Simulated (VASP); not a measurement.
Input of a VASP 6.6.1 run:

File INCAR:

```
PREC = Accurate ; ENCUT = 520
EDIFF = 1E-6 ; ISMEAR = 0
SIGMA = 0.02 ; LREAL = Auto
LASPH = True ; NELM = 60
ALGO = Fast ; ISIF = 2
LWAVE = False ; LCHARG = False
GGA = PE ; NBANDS = 88
```

File KPOINTS:

```
regular mesh
0
Gamma
  2 2 2
```

POSCAR

```
Si16C17
1.0
    6.1838730322      0.0000000000      0.0000000000
   -3.0919365161      5.3553911397      0.0000000000
    0.0000000000      0.0000000000     10.1485845858
Si C
16 17
Direct
    0.1657109648      0.3341619600      0.2498649914
    0.1669854783      0.3326349007      0.7511911573
    0.1828916313      0.8375309820      0.2477020297
    0.1728727074      0.8355206713      0.7427361852
    0.6521541022      0.3219326012      0.2598463833
    0.6654051636      0.3310598524      0.7437767243
    0.6458142357      0.8564248400      0.2656255143
    0.6682783242      0.8327008959      0.7469656419
    0.3259800384      0.1625253837      0.4992461714
    0.3395857156      0.1687169016      0.9957915722
    0.3242013526      0.6625672911      0.5024899735
    0.3438190460      0.6697535075      0.9977225804
    0.8311324413      0.1670537178      0.5056967261
    0.8355639851      0.1681246013      0.9993304893
    0.8241144658      0.6647139130      0.4918906630
    0.8548267725      0.6681961983      0.9719395761
    0.1621279358      0.3311709553      0.4372458999
    0.1706099466      0.3347960874      0.9393054686
    0.1607272856      0.8291590444      0.4346782512
    0.1898729769      0.8427531962      0.9257121444
    0.6587009651      0.3221208227      0.4447545332
    0.6680505989      0.3294618365      0.9292686010
    0.6532920621      0.8396156103      0.4489029935
    0.6765713647      0.8342449475      0.9360352589
    0.3299159882      0.1650430336      0.1852251399
    0.3313180316      0.1671530569      0.6843590790
    0.3387226370      0.6669929249      0.1864449159
    0.3324450300      0.6623689862      0.6874702517
    0.8306175535      0.1723827403      0.1894967701
    0.8365321460      0.1672772309      0.6900617461
    0.7647793420      0.6568347499      0.2409301494
    0.8353040668      0.6668469038      0.6838013657
   -0.0924515198     -0.3544071666      0.1428661295
```

Potentials or basis: VASP PAW PBE potentials, release 64 (Si, C).

Launch:

```bash
$ cat potpaw_PBE.64/Si/POTCAR potpaw_PBE.64/C/POTCAR > POTCAR
$ mpirun -np 1 vasp_std > vasp.out
```

Q: Estimate the largest force.

A: 0.100 eV/Å.

Q: What does it give for the band gap on the k mesh?

A: Zero (bands 66 and 67 overlap by 0.58 eV).

Q: Predict the pressure.

A: 7.6 GPa.

Forces on the atoms (eV/Å):
```
Si  -0.002  0.006  0.005
Si  -0.008  0.002 -0.005
Si  -0.007 -0.004 -0.009
Si  -0.004 -0.003  0.005
Si  -0.009 -0.009  0.007
Si   0.008 -0.002 -0.006
Si   0.014 -0.038  0.004
Si  -0.002  0.007 -0.008
Si   0.007  0.011 -0.001
Si  -0.001 -0.004 -0.002
Si   0.018  0.000 -0.005
Si  -0.004  0.003  0.006
Si  -0.003 -0.008  0.000
Si  -0.002  0.001  0.003
Si  -0.014 -0.002 -0.005
Si   0.011 -0.011  0.019
C    0.004  0.004 -0.005
C   -0.003 -0.004 -0.001
C    0.010  0.010 -0.003
C   -0.004 -0.004 -0.001
C    0.005  0.002  0.001
C   -0.006  0.016  0.005
C   -0.002 -0.004 -0.010
C    0.002 -0.012  0.000
C    0.010  0.004  0.008
C    0.003 -0.001  0.007
C   -0.017  0.000  0.001
C   -0.002  0.001 -0.002
C    0.006 -0.001 -0.010
C   -0.006  0.002 -0.003
C   -0.046 -0.014  0.072
C    0.001 -0.002  0.005
C    0.043  0.054 -0.072
```

Caveat: the k points lie up to 0.59 Å⁻¹ apart, too coarse for converged energies and pressures of a metal.

Timing: the PBE single point behind this (33 atoms in its input) took 8.3 min on one MPI rank of virtual AMD Turin. The host was shared with other jobs.
